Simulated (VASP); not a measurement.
A run of VASP 6.6.1:

INCAR

```
SYSTEM = BaCdCl4
  PREC = Accurate
  ENCUT = 600
  EDIFF = 1E-6
  ISMEAR = 0
  SIGMA = 0.02
  LREAL = .FALSE.
  LASPH = .TRUE.
  NELM = 60
  ALGO = Normal
  ISIF = 3
  LWAVE = .FALSE.
  LCHARG = .FALSE.
  GGA = PE
  IBRION = 2
  NSW = 100
  EDIFFG = -0.01
```

Contents of KPOINTS:

```
Automatic mesh
0
G
  6 6 6
  0 0 0
```

Contents of POSCAR:

```
BaCdCl4
1.0
   -3.4581670820      3.4581670820      4.0400006216
    3.4581670820     -3.4581670820      4.0400006216
    3.4581670820      3.4581670820     -4.0400006216
Ba Cd Cl
1 1 4
Direct
    0.5000000000      0.5000000000      0.0000000000
    0.0000000000      0.0000000000      0.0000000000
    0.9740340148      0.3868806815      0.0000000000
    0.3868806815      0.9740340148      0.0000000000
    0.6131193185      0.6131193185      0.5871533333
    0.0259659852      0.0259659852      0.4128466667
```

Potentials or basis: VASP PAW PBE potentials, release 64 (Ba_sv, Cd, Cl).

Launch:

```bash
$ cat potpaw_PBE.64/Ba_sv/POTCAR potpaw_PBE.64/Cd/POTCAR potpaw_PBE.64/Cl/POTCAR > POTCAR
$ mpirun -np 1 vasp_std > vasp.out
```

Hardware: 1 thread of Intel Xeon 8259CL (shared host).

Q: Estimate the wall time of this run.

A: It took 50 min on 1 thread of Intel Xeon 8259CL, on a shared host, peak memory 0.56 GiB. Counts: scf iterations 67, k points 30, ion steps 9.
